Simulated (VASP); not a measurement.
Ti9O: single point with PBE

System: Ti9O, a slab with vacuum.

```xyz
10
Lattice="4.5793 0.0000 0.0000 -2.2897 4.8732 0.0000 0.0000 0.0000 20.8008" Properties=species:S:1:pos:R:3 pbc="T T T"
Ti    2.2897    0.2529    4.0000
Ti    2.2897    3.2274    4.3841
Ti    0.0000    1.3287    4.7682
Ti    0.0000    3.4804    6.3047
Ti    2.2897    1.5991    6.6428
Ti    2.2900    4.5775    7.0271
Ti   -0.0013    1.8598    8.5597
Ti    2.2889    0.0125    8.8499
Ti    2.2891    2.9509    9.3008
O     3.4340    2.9509   10.5261
```

```json
{
  "Program": "VASP 6.6.1",
  "Task": "single point",
  "Functional": "PBE",
  "Potentials or basis": "VASP PAW PBE potentials, release 64 (Ti_sv, O)",
  "Cutoff": "520 eV",
  "k mesh": "7 × 6 × 1",
  "Occupations": "gaussian, width 0.1 eV",
  "Spin": "no spin polarisation"
}
```

```
Largest force          : 2.135 eV/Å
Band gap on the k mesh : zero (bands 57 and 58 overlap by 0.09 eV)
```

Forces in eV/Å, atoms in the order of the input:
```
Ti   0.030  0.028  0.111
Ti  -0.010 -0.286  0.454
Ti   0.042  0.056 -0.195
Ti   0.058  0.058 -0.148
Ti   0.020 -0.149 -0.255
Ti  -0.090  0.108 -0.033
Ti  -0.181  0.046  0.278
Ti  -0.632 -0.295  0.565
Ti  -1.366  0.397 -0.939
O    2.129  0.038  0.160
```

Levels at points of the mesh, in eV from the Fermi level:
```
           k point  band 54  band 55  band 56  band 57  band 58  band 59  band 60  band 61
(0.00, 0.00, 0.00)    -0.58    -0.09    -0.01     0.05     0.10     0.34     0.42     0.47
(0.00, 0.50, 0.00)    -0.60    -0.40    -0.27    -0.16     0.11     0.25     0.51     0.65
```

Run time: 21 min on 1 thread of Intel(R) Xeon(R) 6975P-C (Granite Rapids), with other jobs on the host, peak memory 0.78 GiB.
